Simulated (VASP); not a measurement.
# Mg7MnS8 (a cell with a defect) in VASP: a series of runs

Aim: see how the results for Mg7MnS8 (a cell with a defect) move with the level of theory and the settings. Levels: LDA, PBEsol. Tasks: single point.

All numbers are computed with VASP 6.6.1; they aren't measurements. Logs are shortened: lines on timing, memory, paths and dates and some standing lists are left out, and cuts for length are marked.

## 1. The cell of the first run

The cell holds a defect, 16 atoms: a = 7.328 Å, b = 7.328 Å, c = 7.328 Å, α = 60.00°, β = 60.00°, γ = 60.00°.

## 2. Single point, LDA

Input file INCAR:

```
PREC = Accurate
ENCUT = 400
EDIFF = 1E-6
ISMEAR = -1
SIGMA = 0.05
LREAL = Auto
LASPH = True
NELM = 120
ALGO = Normal
ISIF = 2
LWAVE = False
LCHARG = False
GGA = CA
NELECT = 74.0
NBANDS = 52
GGA_COMPAT = False
ISYM = -1
```

Input file KPOINTS:

```
explicit points
4
Reciprocal
  0.25000000   0.25000000   0.25000000 2
  0.25000000   0.25000000   0.75000000 2
  0.25000000   0.75000000   0.25000000 2
  0.25000000   0.75000000   0.75000000 2
```

Input file POSCAR:

```
Mg7MnS8
1.0
    0.0000000000      5.1819800000      5.1819800000
    5.1819800000      0.0000000000      5.1819800000
    5.1819800000      5.1819800000      0.0000000000
S Mg Mn
8 7 1
Direct
    0.7569500000      0.2592630000      0.2466750000
    0.2662030000      0.7248400000      0.7638660000
    0.2576270000      0.7550540000      0.2653210000
    0.7613850000      0.2468340000      0.7661990000
    0.2242420000      0.2498860000      0.7707400000
    0.7499900000      0.7253560000      0.2652780000
    0.2687160000      0.2463440000      0.2481480000
    0.7585230000      0.7655640000      0.7390850000
    0.0054420000      0.9888740000      0.0108520000
    0.9812300000      0.9692220000      0.5243320000
    0.5073720000      0.4918030000      0.0015470000
    0.0220330000      0.5096760000      0.9965080000
    0.5112690000      0.0048190000      0.4835920000
    0.5018160000      0.9964110000      0.9847210000
    0.9963100000      0.4827150000      0.5107340000
    0.5084480000      0.4795360000      0.4857750000
```

Potentials or basis: VASP PAW LDA potentials, release 64 (S, Mg, Mn_pv).

The run is started by

```sh
$ cat potpaw_LDA.64/S/POTCAR potpaw_LDA.64/Mg/POTCAR potpaw_LDA.64/Mn_pv/POTCAR > POTCAR
$ mpirun -np 1 vasp_std > vasp.out
```

OUTCAR:

```text
PREC = Accurate
   ENCUT = 400
   EDIFF = 1E-6
   ISMEAR = -1
   LREAL = Auto
   LASPH = True
   NELM = 120
   ISIF = 2
   GGA = CA
   NELECT = 74.0
   ISYM = -1

 ion  position               nearest neighbor table
   1  0.757  0.259  0.247-  16 2.39  11 2.57  13 2.59  10 2.62   9 2.63  12 2.67
   2  0.266  0.725  0.764-  12 2.38  11 2.48   9 2.65  16 2.72  10 2.73  13 2.73
   3  0.258  0.755  0.265-  16 2.46  10 2.47  14 2.53   9 2.63  11 2.73  15 2.77
   4  0.761  0.247  0.766-  15 2.44  11 2.49   9 2.53  14 2.66  10 2.71  16 2.78
   5  0.224  0.250  0.771-   9 2.49  15 2.53  12 2.54  14 2.56  16 2.68  13 2.77
   6  0.750  0.725  0.265-  12 2.53  16 2.53  15 2.55  13 2.59   9 2.69  14 2.74
   7  0.269  0.246  0.248-  13 2.48  11 2.51  12 2.58  15 2.59  14 2.67  10 2.93
   8  0.759  0.766  0.739-  10 2.21  14 2.47  13 2.61  15 2.66  12 2.70  11 2.72
   9  0.005  0.989  0.011-   5 2.49   4 2.53   1 2.63   3 2.63   2 2.65   6 2.69  12 3.51  13 3.54
                            14 3.57  10 3.61  15 3.64
  10  0.981  0.969  0.524-   8 2.21   3 2.47   1 2.62   4 2.71   2 2.73   7 2.93  12 3.43  14 3.45
                            13 3.47  15 3.56   9 3.61
  11  0.507  0.492  0.002-   2 2.48   4 2.49   7 2.51   1 2.57   8 2.72   3 2.73  12 3.51  13 3.55
                            15 3.59  14 3.62
  12  0.022  0.510  0.997-   2 2.38   6 2.53   5 2.54   7 2.58   1 2.67   8 2.70  10 3.43   9 3.51
                            11 3.51  15 3.59  14 3.65
  13  0.511  0.005  0.484-   7 2.48   6 2.59   1 2.59   8 2.61   2 2.73   5 2.77  10 3.47   9 3.54
                            11 3.55  14 3.61  15 3.64
  14  0.502  0.996  0.985-   8 2.47   3 2.53   5 2.56   4 2.66   7 2.67   6 2.74  10 3.45   9 3.57
                            13 3.61  11 3.62  12 3.65
  15  0.996  0.483  0.511-   4 2.44   5 2.53   6 2.55   7 2.59   8 2.66   3 2.77  10 3.56  12 3.59
                            11 3.59   9 3.64  13 3.64
  16  0.508  0.480  0.486-   1 2.39   3 2.46   6 2.53   5 2.68   2 2.72   4 2.78

IMPORTANT INFORMATION: All symmetrisations will be switched off!
NOSYMM: (Re-)initialisation of all symmetry stuff for point group C_1.

----------------------------------------------------------------------------------------

                                     Primitive cell

  volume of cell :     278.3026

  direct lattice vectors                    reciprocal lattice vectors
     0.000000000  5.181980000  5.181980000    -0.096488215  0.096488215  0.096488215
     5.181980000  0.000000000  5.181980000     0.096488215 -0.096488215  0.096488215
     5.181980000  5.181980000  0.000000000     0.096488215  0.096488215 -0.096488215

  length of vectors
     7.328426396  7.328426396  7.328426396     0.167122491  0.167122491  0.167122491

  position of ions in fractional coordinates (direct lattice)
     0.756950000  0.259263000  0.246675000
     0.266203000  0.724840000  0.763866000
     0.257627000  0.755054000  0.265321000
     0.761385000  0.246834000  0.766199000
     0.224242000  0.249886000  0.770740000
     0.749990000  0.725356000  0.265278000
[... 8 lines left out ...]
     0.996310000  0.482715000  0.510734000
     0.508448000  0.479536000  0.485775000

  ion indices of the primitive-cell ions
   primitive index   ion index
                 1           1
                 2           2
                 3           3
                 4           4
                 5           5
                 6           6
[... 8 lines left out ...]
                15          15
                16          16

----------------------------------------------------------------------------------------

 KPOINTS: explicit points

Read explicit list of k-points.

 Found      4 k-points:

 Following reciprocal coordinates:
            Coordinates               Weight
  0.250000  0.250000  0.250000      0.250000
  0.250000  0.250000  0.750000      0.250000
  0.250000  0.750000  0.250000      0.250000
  0.250000  0.750000  0.750000      0.250000
   k-points           NKPTS =      4   k-points in BZ     NKDIM =      4   number of bands    NBANDS=     52
   number of dos      NEDOS =    301   number of ions     NIONS =     16
   total plane-waves  NPLWV = 110592
   dimension x,y,z NGX =    48 NGY =   48 NGZ =   48
   dimension x,y,z NGXF=    96 NGYF=   96 NGZF=   96
   ions per type =               8   7   1
   NGX,Y,Z   is equivalent  to a cutoff of  10.89, 10.89, 10.89 a.u.
   NGXF,Y,Z  is equivalent  to a cutoff of  21.78, 21.78, 21.78 a.u.
 SYSTEM =  unknown system
   PREC   = accura    normal or accurate (medium, high low for compatibility)
   ISTART =      0    job   : 0-new  1-cont  2-samecut
   ICHARG =      2    charge: 1-file 2-atom 10-const
   ISPIN  =      1    spin polarized calculation?
   LNONCOLLINEAR =      F non collinear calculations
   LSORBIT =      F    spin-orbit coupling
   LASPH  =      T    aspherical Exc in radial PAW
   ENCUT  =  400.0 eV  29.40 Ry    5.42 a.u.  11.95 11.95 11.95*2*pi/ulx,y,z
   NELM   =    120;   NELMIN=  2; NELMDL= -5     # of ELM steps
   EDIFF  = 0.1E-05   stopping-criterion for ELM
   LREAL  =      T    real-space projection
   EDIFFG = 0.1E-04   stopping-criterion for IOM
   NSW    =      0    number of steps for IOM
   IBRION =     -1    ionic relax: 0-MD 1-quasi-New 2-CG
   NFREE  =      0    steps in history (QN), initial steepest desc. (CG)
   ISIF   =      2    stress and relaxation
   ISYM   =     -1    0-nonsym 1-usesym 2-fastsym
   POTIM  = 0.5000    time-step for ionic-motion
   TEBEG  =    0.0;   TEEND  =   0.0 temperature during run
   PSTRESS=    0.0 pullay stress
   NELECT =      74.0000    total number of electrons
   NUPDOWN=      -1.0000    fix difference up-down
   EMIN   =  10.00;   EMAX   =-10.00  energy-range for DOS
   EFERMI =   0.00;   METHOD = LEGACY
   ISMEAR =    -1;   SIGMA  =   0.05  broadening in eV -4-tet -1-fermi 0-gaus
   EFERMI_NEDOS =   21; number of points for ismear=-14 and -15
   IALGO  =     38    algorithm
   IMIX   =      4    mixing-type and parameters
     AMIX     =   0.40;   BMIX     =  1.00
     AMIX_MAG =   1.60;   BMIX_MAG =  1.00
  volume/ion in A,a.u.               =      17.39       117.38
  Fermi-wavevector in a.u.,A,eV,Ry     =   1.052720  1.989353 15.078250  1.108220
  Thomas-Fermi vector in A             =   2.187814
   LORBIT       =      0    0 simple, 1 ext, 2 COOP (PROOUT), +10 PAW based schemes
   GGA     = CA    functional components
   LHFCALC =     F    Hartree Fock is set to
   AEXX    =    0.0000 exact exchange contribution
   IVDW    =     0    specifies the selected vdW correction
   LEPSILON=     F    determine dielectric tensor
   LRPA    =     F    only Hartree local field effects (RPA)
 non-spin polarized calculation
  energy-cutoff  :      400.00
  volume of cell :      278.30
 maximum number of plane-waves:      5053
 NGX is ok and might be reduce to    48
   NGX = 23   NGY = 23   NGZ = 23

 number of electron      73.9999997 magnetization

 Free energy of the ion-electron system (eV)
  ---------------------------------------------------
  ext. energy  EPLUGINS =         0.00000000
  ---------------------------------------------------
  free energy    TOTEN  =       -84.23374308 eV

  energy without entropy =      -84.08842491  energy(sigma->0) =      -84.16108400

 E-fermi :   4.2861     XC(G=0): -10.1092

 val. band max:        4.2859932924   @ k =   0.2500   0.2500   0.7500
 cond. band min:       4.3045014732   @ k =   0.2500   0.7500   0.7500
 fundamental gap:      0.0185081808
 Fermi energy:         4.2861350898

 k-point     1 :       0.2500    0.2500    0.2500
  band No.  band energies     occupation
      1     -43.3082      2.00000
      2     -43.2604      2.00000
      3     -43.2101      2.00000
      4      -8.8562      2.00000
      5      -7.9233      2.00000
      6      -7.7622      2.00000
[... 41 lines left out ...]
     48       8.9933      0.00000
     49       9.0727      0.00000

 k-point     2 :       0.2500    0.2500    0.7500
  band No.  band energies     occupation
      1     -43.3082      2.00000
      2     -43.2605      2.00000
      3     -43.2101      2.00000
      4      -8.4985      2.00000
      5      -8.1921      2.00000
      6      -7.8498      2.00000
[... 41 lines left out ...]
     48       9.4614      0.00000
     49       9.6900      0.00000

 k-point     3 :       0.2500    0.7500    0.2500
  band No.  band energies     occupation
      1     -43.3082      2.00000
      2     -43.2605      2.00000
      3     -43.2101      2.00000
      4      -8.4920      2.00000
      5      -8.2192      2.00000
      6      -7.8448      2.00000
[... 41 lines left out ...]
     48       9.4901      0.00000
     49       9.6447      0.00000

 k-point     4 :       0.2500    0.7500    0.7500
  band No.  band energies     occupation
      1     -43.3083      2.00000
      2     -43.2605      2.00000
      3     -43.2101      2.00000
      4      -8.5006      2.00000
      5      -8.1948      2.00000
      6      -7.8141      2.00000
[... 41 lines left out ...]
     48       9.5357      0.00000
     49       9.6550      0.00000
 [bands above 49 left out]

------------------------ aborting loop because EDIFF is reached ----------------------------------------

  FORCE on cell =-STRESS in cart. coord.  units (eV):
  Direction    XX          YY          ZZ          XY          YZ          ZX
  --------------------------------------------------------------------------------------
  -------------------------------------------------------------------------------------
  Total      -19.1669016    -18.8757286    -14.2789492     -0.4941934     -0.5327949     -0.5023915
  in kB     -110.3431311   -108.6668591    -82.2033727     -2.8450530     -3.0672801     -2.8922487
  external PRESSURE =    -100.4044543 kB  Pullay stress =       0.0000000 kB

 VOLUME and BASIS-vectors are now :
 -----------------------------------------------------------------------------
  energy-cutoff  :      400.00
  volume of cell :      278.30
      direct lattice vectors                 reciprocal lattice vectors
     0.000000000  5.181980000  5.181980000    -0.096488215  0.096488215  0.096488215
     5.181980000  0.000000000  5.181980000     0.096488215 -0.096488215  0.096488215
     5.181980000  5.181980000  0.000000000     0.096488215  0.096488215 -0.096488215

 POSITION                                       TOTAL-FORCE (eV/Angst)
 -----------------------------------------------------------------------------------
      2.62176      5.20076      5.26600         1.150767      0.146026     -0.160150
      7.71444      5.33780      5.13557        -0.752458     -0.565140      0.873356
      5.28756      2.70991      5.24769        -0.759363      1.024795     -0.376358
      5.24952      7.91591      5.22457        -0.629307     -1.151625     -0.576069
      5.28886      5.15598      2.45692        -0.609943      0.226956      1.576678
      5.13345      5.26110      7.64521         0.101869     -0.208117     -0.816812
[... 8 lines left out ...]
      5.14803      7.80947      7.66428        -0.193657     -0.034047      0.367440
      5.00222      5.15204      5.11971         0.766218      0.016141      0.333972
 -----------------------------------------------------------------------------------
    total drift:                               -0.000872      0.002375     -0.003460

  FREE ENERGIE OF THE ION-ELECTRON SYSTEM (eV)
  ---------------------------------------------------
  free  energy   TOTEN  =       -84.2337430832 eV

  energy  without entropy=      -84.0884249082  energy(sigma->0) =      -84.16108400
```

It took 64 s on 1 thread of Intel Xeon 6975P-C (Granite Rapids), shared host; peak memory 0.26 GiB.

Results:

```
Free energy   : -84.2337 eV
Largest force : 2.438 eV/Å
```

Forces on the atoms (eV/Å):
```
S    1.151  0.146 -0.160
S   -0.752 -0.565  0.873
S   -0.759  1.025 -0.376
S   -0.629 -1.152 -0.576
S   -0.610  0.227  1.577
S    0.102 -0.208 -0.817
S    0.111 -0.022 -0.402
S   -0.098 -0.047 -2.148
Mg  -0.321 -0.046 -0.204
Mg   0.402  0.317  2.384
Mg   0.179 -0.003  0.026
Mg  -0.096  0.080 -0.670
Mg   0.146  0.021 -0.437
Mg   0.603  0.244  0.230
Mg  -0.194 -0.034  0.367
Mn   0.766  0.016  0.334
```

Levels at points of the mesh, in eV from the Fermi level:
| k point | band 33 | band 34 | band 35 | band 36 | band 37 | band 38 | band 39 | band 40 | band 41 | band 42 |
| --- | --- | --- | --- | --- | --- | --- | --- | --- | --- | --- |
| (0.25, 0.25, 0.25) | -1.20 | -0.64 | -0.59 | -0.12 | -0.08 | -0.05 | 0.92 | 1.05 | 2.87 | 2.91 |

Caveat: the cell carries a net charge on a neutralising background, which shifts energy and pressure; the cell is charged against a uniform background, so pressure and absolute levels hang on convention; the run has no spin polarisation; semilocal functionals often make such compounds metallic where correlation or magnetic order opens a gap, which also shifts bond lengths.

## 3. Single point, PBEsol, collinear spin

Input file INCAR:

```
SYSTEM = Mg7MnS8
PREC = Accurate
ENCUT = 400
EDIFF = 1E-6
ISMEAR = -1
SIGMA = 0.05
LREAL = Auto
LASPH = .TRUE.
NELM = 200
ALGO = Normal
ISIF = 2
LWAVE = .FALSE.
LCHARG = .FALSE.
ISPIN = 2
MAGMOM = 0.062 0.062 0.062 0.062 0.062 0.062 0.062 0.062 0.062 0.062 0.062 0.062 0.062 0.062 0.062 0.062
LORBIT = 11
LMAXMIX = 4
GGA = PS
NBANDS = 56
NELECT = 74.0
GGA_COMPAT = .FALSE.
ISYM = -1
```

KPOINTS is that of step 2.

POSCAR is that of step 2.

Potentials or basis: VASP PAW PBE potentials, release 64 (S, Mg, Mn_pv).

The run is started by

```sh
$ cat potpaw_PBE.64/S/POTCAR potpaw_PBE.64/Mg/POTCAR potpaw_PBE.64/Mn_pv/POTCAR > POTCAR
$ mpirun -np 1 vasp_std > vasp.out
```

It took 2.7 min on 1 thread of Intel Xeon 6975P-C (Granite Rapids), shared host; peak memory 0.42 GiB.

It converged, with:

| Item | Value |
| --- | --- |
| Free energy | -82.0757 eV |
| Largest force | 2.565 eV/Å |
| Net moment | 4.00 μB per cell |
| Site moments | S -0.01, -0.04, -0.02, -0.00, +0.00 (each value once); Mg +0.01, +0.00 (each value once); Mn +3.85 μB |
| Valence electrons inside the program's atomic spheres | S 3.74, 3.75, 3.76, 3.81 (each value once); Mg 0.30, 0.34, 0.32, 0.33, 0.29, 0.31 (each value once); Mn 11.27 |

Forces on the atoms (eV/Å):
```
S    0.489  0.232 -0.114
S   -0.404 -0.626  0.853
S   -0.659  0.247 -0.365
S   -0.666 -0.773 -0.676
S   -0.552  0.291  1.218
S    0.121 -0.231 -0.095
S    0.105 -0.055 -0.470
S   -0.118 -0.027 -2.255
Mg  -0.300  0.017 -0.276
Mg   0.409  0.327  2.511
Mg   0.224  0.008  0.061
Mg  -0.067  0.073 -0.713
Mg   0.118  0.040 -0.468
Mg   0.637  0.292  0.216
Mg  -0.182 -0.062  0.440
Mn   0.845  0.248  0.132
```

Levels at points of the mesh, in eV from the Fermi level:
Spin up:
| k point | band 35 | band 36 | band 37 | band 38 | band 39 | band 40 | band 41 | band 42 | band 43 | band 44 |
| --- | --- | --- | --- | --- | --- | --- | --- | --- | --- | --- |
| (0.25, 0.25, 0.25) | -0.92 | -0.87 | -0.49 | -0.45 | 0.01 | 0.17 | 2.81 | 3.11 | 3.14 | 4.00 |
Spin down:
| k point | band 31 | band 32 | band 33 | band 34 | band 35 | band 36 | band 37 | band 38 | band 39 | band 40 |
| --- | --- | --- | --- | --- | --- | --- | --- | --- | --- | --- |
| (0.25, 0.25, 0.25) | -1.23 | -1.09 | -1.03 | -0.50 | -0.46 | 1.18 | 1.22 | 1.25 | 2.02 | 2.06 |

Caveat: the cell carries a net charge on a neutralising background, which shifts energy and pressure; the cell is charged against a uniform background, so pressure and absolute levels hang on convention; the PAW data sets were made with another functional, which shifts forces and pressure a little; semilocal functionals often make such compounds metallic where correlation or magnetic order opens a gap, which also shifts bond lengths.

(Continued in part 2 of 2.)
